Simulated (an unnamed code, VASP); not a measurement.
## Ni in VASP and in the unnamed code

```
CELL_PARAMETERS angstrom
0.00000 1.71157 1.71157
1.71157 0.00000 1.71157
1.71157 1.71157 0.00000
ATOMIC_POSITIONS crystal
Ni 0.00000 0.00000 0.00000
```

Alike in both runs: functional LDA; k mesh 21 × 21 × 21; occupations fermi-dirac, width 0.05 eV; collinear spin.

The unnamed code relaxed the structure, and its values are those at the end. VASP's run is a single point on that final structure, the one shown.

|  | VASP | unnamed code |
| --- | --- | --- |
| version | VASP 6.6.1 | unnamed code |
| potentials or method | VASP PAW LDA potentials, release 64 (Ni) | PAW with the unnamed code's default frozen-core files, scalar-relativistic |
| plane-wave cutoff (eV) | 520 | 420 |
| valence electrons in the cell | 10 | 18 |

VASP gave:

- pressure (GPa): -0.1
- net moment per atom (μB): 0.57
- size of the moment on the site where the two differ most (μB): 0.56

Problem. Estimate the unnamed code's values.

Solution. Pressure (GPa): 0.0; net moment per atom (μB): 0.58; size of the moment on the site where the two differ most (μB): 0.60.

LDA's correlation is that of Perdew and Zunger in VASP and of Perdew and Wang (1992) in the unnamed code. Site moments also hang on the region over which each program counts them. VASP's potentials hold 10 valence electrons a cell and the unnamed code's 18, so a difference there can come from the potentials and not from the codes.

Time and hardware:

- unnamed code: 29 s of wall time on 1 thread of an Arm Neoverse V1, started by `dft run input.yaml --threads 1 --pin off --max-ram 3072MiB --backend cpu --events-out ev --progress --plain --runs-dir out`.

Each run was timed once on a host shared with other jobs, which can slow it. The unnamed code's time covers its whole relaxation, of 4 steps. The unnamed code was a development build.
